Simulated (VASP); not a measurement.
Wanted: the native input for a VASP 6.6.1 run.

```yaml
Task: single point
Functional: PBE
Potentials_or_basis: VASP PAW PBE potentials, release 64 (Cu, N)
Cutoff: 600 eV
k_mesh: 5 × 5 × 5
Occupations: fermi-dirac, width 0.05 eV
Spin: no spin polarisation
Dipole_correction: no
Further_INCAR_settings: ALGO = Normal; EDIFF = 1e-06; NBANDS = 27
```

The structure of Cu3N lies in POSCAR:

```
Cu3N
1.0
    3.6123185505      0.0000000000      0.0000000000
    0.0000000000      3.6123185505      0.0000000000
    0.0000000000      0.0000000000      3.6123185505
Cu N
3 1
Direct
    0.0000000000      0.0000000000      0.5000000000
    0.0000000000      0.5000000000      0.0000000000
    0.5000000000      0.0000000000      0.0000000000
    0.0000000000      0.0000000000      0.0000000000
```

One way to write it, as run:

INCAR

```
SYSTEM = Cu3N
PREC     = Accurate       ! precision mode
ENCUT    = 600            ! plane-wave cutoff, eV
EDIFF    = 1E-6           ! SCF threshold, eV
ISMEAR   = -1             ! smearing method
SIGMA    = 0.05           ! smearing width, eV
LREAL    = .FALSE.        ! projectors in reciprocal space
LASPH    = .TRUE.         ! aspherical terms in the spheres
NELM     = 120            ! most SCF steps
ALGO     = Normal         ! electronic algorithm
ISIF     = 2              ! what is computed and relaxed
LWAVE    = .FALSE.        ! write WAVECAR
LCHARG   = .FALSE.        ! write CHGCAR
GGA      = PE             ! functional
NBANDS   = 27             ! bands
GGA_COMPAT= .FALSE.
```

KPOINTS

```
regular mesh
0
G
  5 5 5
  0 0 0
```

Potentials or basis: VASP PAW PBE potentials, release 64 (Cu, N).

Launch:

```sh
$ cat potpaw_PBE.64/Cu/POTCAR potpaw_PBE.64/N/POTCAR > POTCAR
$ mpirun -np 1 vasp_std > vasp.out
```

It gave:

The pressure is 30.9 GPa and the band gap on the k mesh is 1.34 eV (least direct gap 1.66 eV).

Caveat: the cell stands under pressure; an odd mesh through Γ misses points on the zone boundary, where band edges can lie.

It took 35 s on 1 thread of Intel Xeon 8259CL (shared host), peak memory 0.17 GiB.
